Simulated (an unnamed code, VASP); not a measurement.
# Two plane-wave programs on TiNi

```
Ti Ni
1.0
     2.97087    0.00000    0.00000
     0.00000    2.97087    0.00000
     0.00000    0.00000    2.97087
Ti Ni
1 1
Direct
  0.50000 0.50000 0.50000
  0.00000 0.00000 0.00000
```

Alike in both runs: task single point; functional PBEsol; k mesh 18 × 18 × 18; occupations gaussian, width 0.1 eV; no spin polarisation.

|  | VASP | unnamed code |
| --- | --- | --- |
| version | VASP 6.6.1 | unnamed code |
| potentials or method | VASP PAW PBE potentials, release 64 (Ti_sv, Ni), cutoff 520 eV | scalar-relativistic, plane waves, PAW |
| valence electrons in the cell | 22 | 30 |

|  | VASP | unnamed code | unnamed code less VASP |
| --- | --- | --- | --- |
| gap on the k mesh at the Fermi level (eV) | none | none | - |
| pressure (GPa) | -0.3 | -0.1 | +0.15 |

VASP's potentials were made for PBE, not for PBEsol. A gap of «none» marks a metal or a gap that the smearing closes. VASP's potentials hold 22 valence electrons a cell and the unnamed code's 30, so a difference there can come from the potentials and not from the codes.

Cost of the runs:

- unnamed code: 4 s of wall time on 1 thread of an Arm Neoverse V2, started by `dft run input.yaml --threads 1 --pin off --max-ram 2560MiB --backend cpu --events-out ev --progress --plain --runs-dir out`.

Each run was timed once on a host shared with other jobs, which can slow it. A run may also have computed things that aren't shown. The unnamed code was a development build.
